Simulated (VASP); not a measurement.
# Ba7Ti8O24 (a cell with a defect) in VASP: a series of runs, part 3 of 3

VASP 6.6.1.

## 5. Single point, PBE+D3(BJ)

Contents of INCAR:

```
  PREC = Accurate
  ENCUT = 520
  EDIFF = 1E-6
  ISMEAR = 0
  SIGMA = 0.05
  LREAL = Auto
  LASPH = True
  NELM = 120
  ALGO = Normal
  ISIF = 2
  LWAVE = False
  LCHARG = False
  GGA = PE
  IVDW = 12
  NBANDS = 180
  GGA_COMPAT = False
  KPAR = 2
  NCORE = 2
```

Contents of KPOINTS:

```
regular mesh
0
Gamma
  2 2 2
```

Contents of POSCAR:

```
Ba7Ti8O24
1.0
    8.0708400000      0.0000000000      0.0000000000
    0.0000000000      8.0708400000      0.0000000000
    0.0000000000      0.0000000000      8.0708400000
Ba Ti O
7 8 24
Direct
    0.0018801017     -0.0002551159     -0.0052361340
    0.0686441560      0.0051346576      0.4965375351
   -0.0097851029      0.5061645380     -0.0004804952
    0.0009711505      0.5087959865      0.5010505722
    0.5040505078      0.0063870675     -0.0023126465
    0.5165167442      0.5004793801     -0.0000977593
    0.5056424114      0.5001676405      0.4960741385
    0.2604163879      0.2660861819      0.2343874987
    0.2645228997      0.2696212538      0.7450810572
    0.2674243325      0.7549977450      0.2336793940
    0.2734325052      0.7561356687      0.7448963181
    0.7620664020      0.2483197536      0.2713515570
    0.7616065986      0.2530065024      0.7506361172
    0.7566529630      0.7727742094      0.2508857814
    0.7541096094      0.7724742406      0.7293382101
    0.2402933276      0.2536792948      0.0044828048
   -0.0041944829      0.2401612472      0.2569279034
    0.2488947867     -0.0137229830      0.2291465325
    0.2474234404      0.2731430681      0.5122411050
   -0.0052978376      0.2449434012      0.7488270118
    0.2510883625     -0.0138834372      0.7665758459
    0.2476116488      0.7349492742      0.0035999970
   -0.0098818710      0.7497976667      0.2542587884
    0.2407469359      0.4961964306      0.2468466727
    0.2517610311      0.7342378241      0.5121676306
   -0.0149010512      0.7482032849      0.7517521101
    0.2450171234      0.4982400841      0.7655709938
    0.7502532574      0.2428187153     -0.0089077469
    0.4869848739      0.2513133701      0.2462497088
    0.7467645251     -0.0020766116      0.2454628019
    0.7493441823      0.2458103494      0.4992242443
    0.4911283088      0.2553447968      0.7584225434
    0.7462297605     -0.0029934926      0.7501039545
    0.7458962140      0.7502829941      0.0101882828
    0.4949617388      0.7387530914      0.2454500399
    0.7488982559      0.4813672431      0.2525962601
    0.7458299260      0.7450179907      0.4999031080
    0.5007046355      0.7387732875      0.7598033166
    0.7479159542      0.4866369548      0.7456755431
```

On the command line:

```bash
cat potpaw_PBE.64/Ba_sv/POTCAR potpaw_PBE.64/Ti_sv/POTCAR potpaw_PBE.64/O/POTCAR > POTCAR
mpirun -np 4 vasp_std > vasp.out
```

Run time: 8.1 min. Hardware: 4 MPI ranks of AMD EPYC 7R13 (Zen 3), shared host; peak memory 0.48 GiB.

Results (log left out):

```yaml
Free_energy: -318.6368 eV
Pressure: 0.5 GPa
Largest_force: 1.834 eV/Å
Band_gap_on_the_k_mesh: zero (bands 155 and 156 overlap by 0.35 eV)
Dispersion_energy_per_atom: -0.239 eV
```

Forces on the atoms (eV/Å):
```
Ba   0.039  0.024  0.055
Ba  -1.817 -0.184  0.167
Ba   0.180 -0.051  0.019
Ba   0.079 -0.085 -0.007
Ba   0.014 -0.021 -0.001
Ba  -0.145 -0.003  0.007
Ba  -0.040  0.001  0.024
Ti   0.114 -0.202  0.266
Ti   0.064 -0.269 -0.031
Ti   0.022  0.109  0.268
Ti  -0.036  0.099 -0.184
Ti  -0.136 -0.032 -0.134
Ti  -0.056 -0.056  0.039
Ti  -0.038 -0.098 -0.014
Ti  -0.014 -0.084  0.049
O    0.095 -0.054 -0.038
O   -0.001  0.074 -0.093
O    0.064  0.199  0.408
O    0.073 -0.437 -0.221
O    0.080 -0.003 -0.033
O    0.029  0.168 -0.181
O    0.050  0.169  0.027
O    0.070  0.025  0.018
O    0.108 -0.031  0.054
O    0.028  0.174 -0.125
O    0.132  0.055 -0.053
O    0.070 -0.015 -0.170
O    0.030  0.023  0.051
O    0.249  0.045 -0.055
O    0.077  0.015  0.061
O    0.063 -0.036  0.031
O    0.125 -0.016 -0.055
O    0.076  0.020 -0.061
O    0.055  0.010 -0.013
O    0.117  0.045  0.021
O    0.032  0.166 -0.010
O    0.074  0.060 -0.023
O    0.043  0.066 -0.055
O    0.032  0.131 -0.008
```

Stress tensor (GPa, compression positive):
```
 0.20  0.35 -0.13
 0.35  1.21  0.04
-0.13  0.04  0.05
```

Levels at points of the mesh, in eV from the Fermi level:
```csv
k point,band 152,band 153,band 154,band 155,band 156,band 157,band 158,band 159
"(0.00, 0.00, 0.00)",0.01,0.02,0.03,0.04,0.07,2.60,2.62,2.76
"(0.50, 0.00, 0.00)",-0.38,-0.36,-0.31,0.00,0.04,2.64,2.73,3.17
"(0.00, 0.50, 0.00)",-0.36,-0.32,-0.29,0.01,0.05,2.62,2.74,3.10
"(0.00, 0.00, 0.50)",-0.34,-0.32,-0.31,-0.01,0.03,2.76,2.84,3.07
"(0.50, 0.50, 0.00)",-0.36,-0.35,-0.29,-0.29,-0.25,3.05,3.13,3.18
"(0.00, 0.50, 0.50)",-0.39,-0.37,-0.35,-0.33,-0.29,3.04,3.11,3.16
"(0.50, 0.00, 0.50)",-0.38,-0.36,-0.31,-0.29,-0.27,3.01,3.06,3.16
"(0.50, 0.50, 0.50)",-0.45,-0.43,-0.42,-0.34,-0.30,3.22,3.26,3.34
```

Caveat: the k points lie up to 0.39 Å⁻¹ apart; spin-orbit coupling is left out, which moves the levels of the heavy elements; semilocal functionals often make such compounds metallic where correlation or magnetic order opens a gap, which also shifts bond lengths.

## 6. Single point, PBE+D3(BJ)

Contents of INCAR:

```
SYSTEM = Ba7Ti8O24
ALGO = Normal ; EDIFF = 1E-6
ENCUT = 520 ; GGA = PE
GGA_COMPAT = .False. ; ISIF = 2
ISMEAR = 0 ; IVDW = 12
KPAR = 2 ; LASPH = .True.
LCHARG = .False. ; LREAL = Auto
LWAVE = .False. ; NBANDS = 180
NCORE = 2 ; NELM = 120
PREC = Accurate ; SIGMA = 0.05
```

Contents of KPOINTS:

```
k-points
0
Gamma
  2 2 2
  0 0 0
```

Contents of POSCAR:

```
Ba7Ti8O24
1.0
    8.0708400000      0.0000000000      0.0000000000
    0.0000000000      8.0708400000      0.0000000000
    0.0000000000      0.0000000000      8.0708400000
Ba Ti O
7 8 24
Direct
    0.0034969099      0.0010067106     -0.0060804080
    0.4468470444      0.0087470449      0.4942677590
   -0.0088840815      0.5050189324     -0.0003542382
    0.0031534512      0.5096590937      0.4999268973
    0.5045878744      0.0054605221     -0.0032618662
    0.5157702296      0.5007352395     -0.0003223952
    0.5057541718      0.5016337829      0.4961948199
    0.2512365503      0.2657719643      0.2350861868
    0.2536844988      0.2690890911      0.7435192619
    0.2558198403      0.7571602212      0.2334677679
    0.2573935303      0.7571327148      0.7432455606
    0.7701334681      0.2469545921      0.2706518776
    0.7674010388      0.2524102820      0.7492087565
    0.7635552185      0.7717380099      0.2504684766
    0.7599887992      0.7709898846      0.7295476059
    0.2413681847      0.2527446957      0.0049070481
   -0.0031282989      0.2454282330      0.2526895590
    0.2455775359     -0.0125999276      0.2331396732
    0.2442878313      0.2693675008      0.5115170168
   -0.0040300638      0.2505934946      0.7539748031
    0.2510104277     -0.0133935253      0.7651027650
    0.2477234092      0.7364314000      0.0045876266
   -0.0078200039      0.7448291628      0.2487898410
    0.2418084115      0.4954885737      0.2472451442
    0.2521171278      0.7356117827      0.5124084978
   -0.0106168627      0.7434838257      0.7566846821
    0.2458647427      0.4973140342      0.7649730387
    0.7503630353      0.2428044664     -0.0086399929
    0.4822042067      0.2456152024      0.2522589966
    0.7427713844     -0.0019737722      0.2463384233
    0.7440080586      0.2456559664      0.4995903772
    0.4864574195      0.2484559228      0.7521665651
    0.7430072954     -0.0042442918      0.7499038514
    0.7463457335      0.7498379351      0.0114399492
    0.4901918512      0.7453853626      0.2520660799
    0.7490408681      0.4819804382      0.2528995743
    0.7432926436      0.7455774120      0.5004495195
    0.4966194349      0.7442194369      0.7547342036
    0.7479220255      0.4873355190      0.7456786406
```

Potentials or basis: VASP PAW PBE potentials, release 64 (Ba_sv, Ti_sv, O).

On the command line:

```bash
cat potpaw_PBE.64/Ba_sv/POTCAR potpaw_PBE.64/Ti_sv/POTCAR potpaw_PBE.64/O/POTCAR > POTCAR
mpirun -np 4 vasp_std > vasp.out
```

Run time: 7.8 min. Hardware: 4 MPI ranks of AMD EPYC 7R43 (Zen 3), shared host; peak memory 0.45 GiB.

It converged, with:

| Property | Result |
| --- | --- |
| Free energy | -318.8435 eV |
| Pressure | 0.0 GPa |
| Largest force | 1.601 eV/Å |
| Band gap on the k mesh | zero (bands 155 and 156 overlap by 0.38 eV) |
| Dispersion energy per atom | -0.239 eV |

Forces on the atoms (eV/Å):
```
Ba  -0.043  0.022  0.050
Ba   1.591 -0.140  0.113
Ba   0.070 -0.058  0.023
Ba  -0.041 -0.079 -0.014
Ba  -0.086 -0.045  0.008
Ba  -0.220  0.003 -0.004
Ba  -0.095  0.011  0.032
Ti  -0.038 -0.213  0.235
Ti  -0.106 -0.249 -0.080
Ti  -0.134  0.104  0.248
Ti  -0.200  0.109 -0.084
Ti  -0.136  0.003 -0.097
Ti  -0.107  0.006  0.006
Ti  -0.080 -0.111 -0.001
Ti  -0.052 -0.105  0.070
O    0.015 -0.048 -0.014
O   -0.045  0.050 -0.058
O   -0.007  0.165  0.351
O   -0.002 -0.389 -0.173
O    0.002  0.013 -0.017
O   -0.034  0.177 -0.187
O   -0.045  0.147 -0.002
O    0.035  0.021  0.001
O    0.019 -0.004  0.065
O   -0.038  0.173 -0.170
O    0.097  0.032 -0.029
O   -0.025 -0.013 -0.173
O   -0.053  0.010  0.035
O    0.119  0.025 -0.033
O   -0.063  0.020  0.071
O   -0.080 -0.045  0.028
O    0.035 -0.029 -0.041
O   -0.051  0.045 -0.055
O   -0.024  0.013 -0.065
O    0.008  0.057  0.037
O   -0.044  0.123 -0.003
O   -0.044  0.057 -0.007
O   -0.064  0.065 -0.064
O   -0.034  0.079 -0.002
```

Stress tensor (GPa, compression positive):
```
-0.56  0.29 -0.10
 0.29  0.74 -0.07
-0.10 -0.07 -0.20
```

Levels at points of the mesh, in eV from the Fermi level:
```csv
k point,band 151,band 152,band 153,band 154,band 155,band 156,band 157,band 158,band 159,band 160
"(0.00, 0.00, 0.00)",-0.09,0.00,0.03,0.03,0.04,0.06,2.57,2.65,2.68,2.73
"(0.50, 0.00, 0.00)",-0.40,-0.38,-0.37,-0.32,0.00,0.03,2.65,2.70,3.09,3.15
"(0.00, 0.50, 0.00)",-0.41,-0.37,-0.36,-0.32,0.02,0.04,2.64,2.66,3.13,3.15
"(0.00, 0.00, 0.50)",-0.38,-0.36,-0.35,-0.31,0.00,0.02,2.71,2.77,3.05,3.12
"(0.50, 0.50, 0.00)",-0.42,-0.38,-0.36,-0.34,-0.28,-0.25,3.04,3.11,3.14,3.20
"(0.00, 0.50, 0.50)",-0.44,-0.39,-0.37,-0.37,-0.35,-0.28,3.08,3.08,3.13,3.15
"(0.50, 0.00, 0.50)",-0.42,-0.39,-0.37,-0.35,-0.29,-0.26,2.97,3.07,3.12,3.17
"(0.50, 0.50, 0.50)",-0.47,-0.46,-0.42,-0.40,-0.36,-0.34,3.20,3.28,3.31,3.32
```

Caveat: the k points lie up to 0.39 Å⁻¹ apart; spin-orbit coupling is left out, which moves the levels of the heavy elements; semilocal functionals often make such compounds metallic where correlation or magnetic order opens a gap, which also shifts bond lengths.

## 7. The runs side by side

```csv
cell,gap on the mesh (eV),pressure (GPa),largest force (eV/Å)
"as given, atomic positions A",none,3.8,3.23
"as given, atomic positions B",none,3.4,3.23
"as given, atomic positions C",none,5.2,0.25
"as given, atomic positions D",none,0.5,1.83
"as given, atomic positions E",none,0.0,1.60
```

Alike in all rows: task single point; level PBE+D3(BJ); potentials or basis VASP PAW PBE potentials, release 64 (Ba_sv, Ti_sv, O); no spin polarisation; k mesh 2 × 2 × 2; cutoff (eV) 520; smearing gaussian 0.05 eV.

Caveats: all runs use coarse meshes; spin-orbit coupling is left out, which moves the levels of the heavy elements; semilocal functionals often make such compounds metallic where correlation or magnetic order opens a gap, which also shifts bond lengths.

Absolute energies hang on the potentials; compare differences alone.
